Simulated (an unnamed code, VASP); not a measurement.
# SiC in VASP and in the unnamed code

Contents of POSCAR:

```
SiC
1.0
   -3.0759982064      0.0000000000      0.0000000000
   -1.5379991032     -2.6638925888      0.0000000000
   -0.3843459759     -0.2219022526     10.0960000000
Si C
4 4
Direct
    0.2788759583      0.2788759583      0.6537500000
    0.3205259583      0.3205259583      0.1537500000
    0.5913842917      0.5913842917      0.9037500000
    0.6330342917      0.6330342917      0.4037500000
    0.2628407083      0.2628407083      0.8462500000
    0.3044907083      0.3044907083      0.3462500000
    0.6586490417      0.6586490417      0.0962500000
    0.6169990417      0.6169990417      0.5962500000
```

INCAR.step1

```
SYSTEM = SiC
PREC = Accurate ; ENCUT = 520
ISMEAR = 0 ; SIGMA = 0.05
LREAL = .FALSE. ; LASPH = .TRUE.
NELM = 100 ; NBANDS = 26
GGA = PE ; ALGO = Normal
EDIFF = 1E-4 ; LWAVE = .TRUE.
LCHARG = .FALSE.
```

Contents of INCAR.step2:

```
SYSTEM = SiC
PREC = Accurate ; ENCUT = 520
EDIFF = 1E-6 ; ISMEAR = 0
SIGMA = 0.05 ; LREAL = .FALSE.
LASPH = .TRUE. ; NELM = 100
ALGO = Normal ; ISIF = 2
LWAVE = .FALSE. ; LCHARG = .TRUE.
METAGGA = R2SCAN ; LMIXTAU = .TRUE.
LELF = .TRUE. ; LVHAR = .TRUE.
NBANDS = 26 ; ISTART = 1
```

The input KPOINTS:

```
regular mesh
0
G
  8 8 3
  0 0 0
```

Input for the unnamed code:

```yaml
crystal:
  lattice:
    - [-3.0759982064, 0.0, 0.0]
    - [-1.5379991032, -2.6638925888, 0.0]
    - [-0.3843459759, -0.2219022526, 10.096]
  atoms:
    - { symbol: Si, position: [0.2788759583, 0.2788759583, 0.65375] }
    - { symbol: Si, position: [0.3205259583, 0.3205259583, 0.15375] }
    - { symbol: Si, position: [0.5913842917, 0.5913842917, 0.90375] }
    - { symbol: Si, position: [0.6330342917, 0.6330342917, 0.40375] }
    - { symbol: C, position: [0.2628407083, 0.2628407083, 0.84625] }
    - { symbol: C, position: [0.3044907083, 0.3044907083, 0.34625] }
    - { symbol: C, position: [0.6586490417, 0.6586490417, 0.09625] }
    - { symbol: C, position: [0.6169990417, 0.6169990417, 0.59625] }
basis:
  ecutwfc: 500
kpoints:
  mp_grid: { grid: [8, 8, 3] }
hamiltonian:
  xc: r2scan
scf:
  occupations: { method: gaussian, width: 0.05 }
output:
  forces: true
  stress: true
  eigenvalues: true
```

Alike in both runs: task single point; functional r2SCAN; k mesh 8 × 8 × 3; occupations gaussian, width 0.05 eV; no spin polarisation.

|  | VASP | unnamed code |
| --- | --- | --- |
| version | VASP 6.6.1 | unnamed code |
| potentials or method | VASP PAW PBE potentials, release 64 (Si, C) | scalar-relativistic, plane waves, PAW |
| plane-wave cutoff (eV) | 520 | 500 |
| valence electrons in the cell | 32 | 32 |

VASP gave:

```
gap on the k mesh at the Fermi level (eV)                     : 2.60
least direct gap on the mesh (eV)                             : 4.34
pressure (GPa)                                                : -0.2
traceless stress, the component that is largest in VASP (GPa) : 5.34
rms of the force components (eV/Å)                            : 0.574
```

Problem. What did the unnamed code give for the same quantities?

Solution. gap on the k mesh at the Fermi level (eV): 2.59; least direct gap on the mesh (eV): 4.33; pressure (GPa): -0.1; traceless stress, the component that is largest in VASP (GPa): 5.31; rms of the force components (eV/Å): 0.575.

VASP's potentials were made for PBE, not for r2SCAN. Atom by atom the forces differ by 0.002 eV/Å (rms over components). The functional is the same, so the differences come from potentials, cutoffs and numerics.

Cost of the runs:

- unnamed code: 27 s of wall time on 2 threads of an Intel Xeon at 2.5 GHz (Skylake/Cascade Lake), started by `dft run input.yaml --threads 2 --pin off --max-ram 5120MiB --backend cpu --events-out ev --progress --plain --runs-dir out`.

Each run was timed once on a shared host, so it is rough. A time includes anything else that the run computed. The unnamed code was a development build.
